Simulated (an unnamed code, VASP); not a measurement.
# AlGaAs2 in VASP and in the unnamed code

INCAR

```
PREC = Accurate
ENCUT = 500
EDIFF = 1E-6
ISMEAR = 0
SIGMA = 0.1
LREAL = F
LASPH = T
NELM = 120
ALGO = Normal
ISIF = 2
LWAVE = F
LCHARG = T
GGA = PS
LELF = T
LVHAR = T
NBANDS = 66
GGA_COMPAT = F
```

Contents of KPOINTS:

```
Automatic mesh
0
Gamma
  4 4 4
```

POSCAR

```
AlGaAs2
1.0
   -5.6572500000      5.6572500000      0.0000000000
   -5.6572500000      0.0000000000      5.6572500000
    0.0000000000      5.6572500000      5.6572500000
Al Ga As
4 4 8
Direct
    0.0000000000      0.0000000000      0.0000000000
    0.5000000000      0.0000000000      0.0000000000
    0.0000000000      0.5000000000      0.0000000000
    0.5000000000      0.0000000000      0.5000000000
    0.0000000000      0.0000000000      0.5000000000
    0.5000000000      0.5000000000      0.0000000000
    0.0000000000      0.5000000000      0.5000000000
    0.5000000000      0.5000000000      0.5000000000
    0.8750000000      0.8750000000      0.3750000000
    0.3750000000      0.8750000000      0.3750000000
    0.8750000000      0.3750000000      0.3750000000
    0.8750000000      0.8750000000      0.8750000000
    0.3750000000      0.3750000000      0.3750000000
    0.3750000000      0.8750000000      0.8750000000
    0.8750000000      0.3750000000      0.8750000000
    0.3750000000      0.3750000000      0.8750000000
```

Input for the unnamed code:

```yaml
crystal:
  lattice:
    - [-5.65725, 5.65725, 0.0]
    - [-5.65725, 0.0, 5.65725]
    - [0.0, 5.65725, 5.65725]
  atoms:
    - { symbol: Al, position: [0.0, 0.0, 0.0] }
    - { symbol: Al, position: [0.5, 0.0, 0.0] }
    - { symbol: Al, position: [0.0, 0.5, 0.0] }
    - { symbol: Ga, position: [0.0, 0.0, 0.5] }
    - { symbol: Ga, position: [0.5, 0.5, 0.0] }
    - { symbol: Al, position: [0.5, 0.0, 0.5] }
    - { symbol: Ga, position: [0.0, 0.5, 0.5] }
    - { symbol: Ga, position: [0.5, 0.5, 0.5] }
    - { symbol: As, position: [0.875, 0.875, 0.375] }
    - { symbol: As, position: [0.375, 0.875, 0.375] }
    - { symbol: As, position: [0.875, 0.375, 0.375] }
    - { symbol: As, position: [0.875, 0.875, 0.875] }
    - { symbol: As, position: [0.375, 0.375, 0.375] }
    - { symbol: As, position: [0.375, 0.875, 0.875] }
    - { symbol: As, position: [0.875, 0.375, 0.875] }
    - { symbol: As, position: [0.375, 0.375, 0.875] }
basis:
  ecutwfc: 420
kpoints:
  mp_grid: { grid: [4, 4, 4] }
hamiltonian:
  xc: pbesol
scf:
  occupations: { method: gaussian, width: 0.1 }
output:
  forces: true
  stress: true
  eigenvalues: true
```

Alike in both runs: task single point; functional PBEsol; k mesh 4 × 4 × 4; occupations gaussian, width 0.1 eV; no spin polarisation.

|  | VASP | unnamed code |
| --- | --- | --- |
| version | VASP 6.6.1 | unnamed code |
| potentials or method | VASP PAW PBE potentials, release 64 (Al, Ga_d, As) | scalar-relativistic, plane waves, PAW |
| plane-wave cutoff (eV) | 500 | 420 |
| valence electrons in the cell | 104 | 184 |

```csv
,VASP,unnamed code,unnamed code less VASP
gap on the k mesh at the Fermi level (eV),0.93,0.92,-0.008
least direct gap on the mesh (eV),0.93,0.92,-0.008
pressure (GPa),0.6,0.4,-0.22
rms of the force components (eV/Å),0.015,0.015,+0.0008
```

VASP's potentials were made for PBE, not for PBEsol. The functional is the same, so the differences come from potentials, cutoffs and numerics. VASP's potentials hold 104 valence electrons a cell and the unnamed code's 184, so a difference there can come from the potentials and not from the codes.

Cost of the runs:

|  | VASP | unnamed code |
| --- | --- | --- |
| wall time | not given | 8.9 s |
| run on | 1 core | 4 threads |
| processor | virtual AMD Turin | Intel Xeon 6975P-C (Granite Rapids) |
| launch command | `mpirun -np 1 vasp_std > vasp.out` | `dft run input.yaml --threads 4 --pin off --max-ram 10240MiB --backend cpu --events-out ev --progress --plain --runs-dir out` |

Each time is that of a single run on a host shared with other jobs, which can slow it. A time includes anything else that the run computed. The unnamed code was a development build.
